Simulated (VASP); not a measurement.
# BaS: single point with PBEsol

The system is BaS.

```
Ba S
1.0
     4.41238    0.00000    0.00000
    -2.20619    3.82124    0.00000
     0.00000    0.00000    7.75391
Ba S
2 2
Direct
  0.33333 0.66667 0.25000
  0.66667 0.33333 0.75000
  0.00000 0.00000 0.00000
  0.00000 0.00000 0.50000
```

- Program: VASP 6.6.1
- Task: single point
- Functional: PBEsol
- Potentials or basis: VASP PAW PBE potentials, release 64 (Ba_sv, S)
- Cutoff: 520 eV
- k mesh: 8 × 8 × 6
- Occupations: gaussian, width 0.05 eV
- Spin: no spin polarisation

```json
{"Pressure": "-1.3 GPa", "Band gap on the k mesh": "1.79 eV (least direct gap 2.08 eV)"}
```

Stress tensor (GPa, compression positive):
```
-1.28  0.00  0.00
 0.00 -1.28  0.00
 0.00  0.00 -1.48
```

Levels at points of the mesh, in eV from the valence-band top:
```
           k point  band 14  band 15  band 16  band 17  band 18  band 19
(0.00, 0.00, 0.00)    -0.78    -0.78     0.00     2.57     2.84     3.53
(0.50, 0.00, 0.00)    -1.40    -0.58    -0.29     1.79     3.96     4.41
(0.00, 0.00, 0.50)    -0.93    -0.93    -0.93     3.85     3.85     3.87
(0.50, 0.00, 0.50)    -1.32    -1.01    -1.01     2.81     2.81     5.30
```

Run time: 99 s on 1 thread of Intel(R) Xeon(R) Platinum 8259CL CPU @ 2.50GHz (Skylake/Cascade Lake), with other jobs on the host, peak memory 0.33 GiB.

Caveat: the PAW data sets were made with another functional, which shifts forces and pressure a little; spin-orbit coupling is left out, which moves the levels of the heavy elements. A k mesh can miss the band edges.
